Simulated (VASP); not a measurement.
Runs of VASP 6.6.1 on Pb. The structure is that of space group Fm-3m (No. 225), or close to it. The cells are those of the table. 

| task | cell | gap on the mesh (eV) | pressure (GPa) |
| --- | --- | --- | --- |
| single point | a = 3.224 Å, angles 60.0°, 1 atom | none | (a) |
| single point | a = 3.155 Å, angles 60.0°, 1 atom | none | 29.9 |
| single point | a = 3.487 Å, angles 60.0°, 1 atom | none | -0.1 |
| relaxation of cell and atoms | relaxed from a = 3.500 Å, angles 60.0°, 1 atom | none | 0.0 |

Alike in all rows: level PBEsol; potentials or basis VASP PAW PBE potentials, release 64 (Pb_d); no spin polarisation; k mesh 15 × 15 × 15; cutoff (eV) 500; smearing gaussian 0.1 eV.

Question: Estimate the missing entries.

Answer: (a) 19.9.

Caveats: the PAW data sets were made with another functional, which shifts forces and pressure a little; spin-orbit coupling is left out, which moves the levels of the heavy elements; the cell stands under pressure (at least some runs).

A k mesh can miss the band edges, and the runs leave out spin-orbit coupling on Pb.

A gap of «none» marks levels without a gap at the run's occupations.

Wall-clock times: PBEsol single point (3 runs), 17 to 33 s each; PBEsol cell relaxation, 69 s. They ran on one MPI rank of Intel Xeon (Emerald Rapids) or Intel Xeon 8481C. Launch command: `mpirun -np 1 vasp_std > vasp.out`. The times give a sense of scale, and aren't a controlled comparison. The hosts were shared with other jobs.
